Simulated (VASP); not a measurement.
NaH:

```
Na H
1.0
     0.00000    2.44000    2.44000
     2.44000    0.00000    2.44000
     2.44000    2.44000    0.00000
Na H
1 1
Direct
  0.00000 0.00000 0.00000
  0.50000 0.50000 0.50000
```

Base run:

```yaml
Program: VASP 6.6.1
Functional: PBEsol
Potentials_or_basis: VASP PAW PBE potentials, release 64 (Na_pv, H)
Cutoff: 500 eV
k_mesh: 10 × 10 × 10
Occupations: gaussian, width 0.01 eV
Spin: no spin polarisation
```

Its results: band gap on the k mesh 3.54 eV (least direct gap 4.40 eV); pressure -1.2 GPa.

The run is repeated on the same cell with these changes: functional from PBEsol to LDA; potentials or basis from VASP PAW PBE potentials, release 64 (Na_pv, H) to VASP PAW LDA potentials, release 64 (Na_pv, H). What comes out?

Band gap on the k mesh 3.38 eV (least direct gap 4.26 eV); pressure -2.7 GPa.

Caveats: the PAW data sets were made with another functional, which shifts forces and pressure a little (at least some runs).

A k mesh can miss the band edges.

Wall time of the runs with 2 atoms in the input: PBEsol single point, 10 s; LDA single point, 11 s. They ran on one MPI rank of AMD EPYC 7R13 (Zen 3). Launch command: `mpirun -np 1 vasp_std > vasp.out`. Each time covers all that its run computed. The hosts were shared with other jobs, which can slow a run.
